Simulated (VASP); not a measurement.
Wanted: the native input for a VASP 6.6.1 run.

* Task: single point
* Functional: PBEsol
* Dispersion: D3(BJ)
* Potentials or basis: VASP PAW PBE potentials, release 64 (Na_pv, H, F)
* Cutoff: 520 eV
* k mesh: 9 × 9 × 9
* Occupations: gaussian, width 0.05 eV
* Spin: no spin polarisation
* Dipole correction: no
* Further INCAR settings: ALGO = Normal; EDIFF = 1e-07; NBANDS = 19

The structure of NaHF2 lies in POSCAR:

```
NaHF2
1.0
    1.5939000000      0.9202385941      4.8981333333
   -1.5939000000      0.9202385941      4.8981333333
    0.0000000000     -1.8404771881      4.8981333333
Na H F
1 1 2
Direct
    0.0000000000      0.0000000000      0.0000000000
    0.5000000000      0.5000000000      0.5000000000
    0.4168825606      0.4168825606      0.4168825606
    0.5831174394      0.5831174394      0.5831174394
```

These files were run (other wordings do the same):

INCAR

```
ALGO     = Normal         # electronic algorithm
EDIFF    = 1E-7           # SCF threshold, eV
ENCUT    = 520            # plane-wave cutoff, eV
GGA      = PS             # functional
ISIF     = 2              # what is computed and relaxed
ISMEAR   = 0              # smearing method
IVDW     = 12             # dispersion correction
LASPH    = True           # aspherical terms in the spheres
LCHARG   = False          # write CHGCAR
LREAL    = False          # projectors in reciprocal space
LWAVE    = False          # write WAVECAR
NBANDS   = 19             # bands
NELM     = 60             # most SCF steps
PREC     = Accurate       # precision mode
SIGMA    = 0.05           # smearing width, eV
```

KPOINTS

```
k-points
0
Gamma
  9 9 9
```

Potentials or basis: VASP PAW PBE potentials, release 64 (Na_pv, H, F).

Launch:

```sh
$ cat potpaw_PBE.64/Na_pv/POTCAR potpaw_PBE.64/H/POTCAR potpaw_PBE.64/F/POTCAR > POTCAR
$ mpirun -np 1 vasp_std > vasp.out
```

Results of the run:

| Quantity | Value |
| --- | --- |
| Pressure | -2.1 GPa |
| Largest force | 1.775 eV/Å |
| Band gap on the k mesh | 6.91 eV (least direct gap 7.11 eV) |
| Dispersion energy per atom | -0.077 eV |

Caveat: the stress differs along the axes, from -15 to 4 GPa; the PAW data sets were made with another functional, which shifts forces and pressure a little.

Wall time 100 s on 1 thread of Intel(R) Xeon(R) Platinum 8259CL CPU @ 2.50GHz (Skylake/Cascade Lake), on a shared host, peak memory 0.27 GiB.
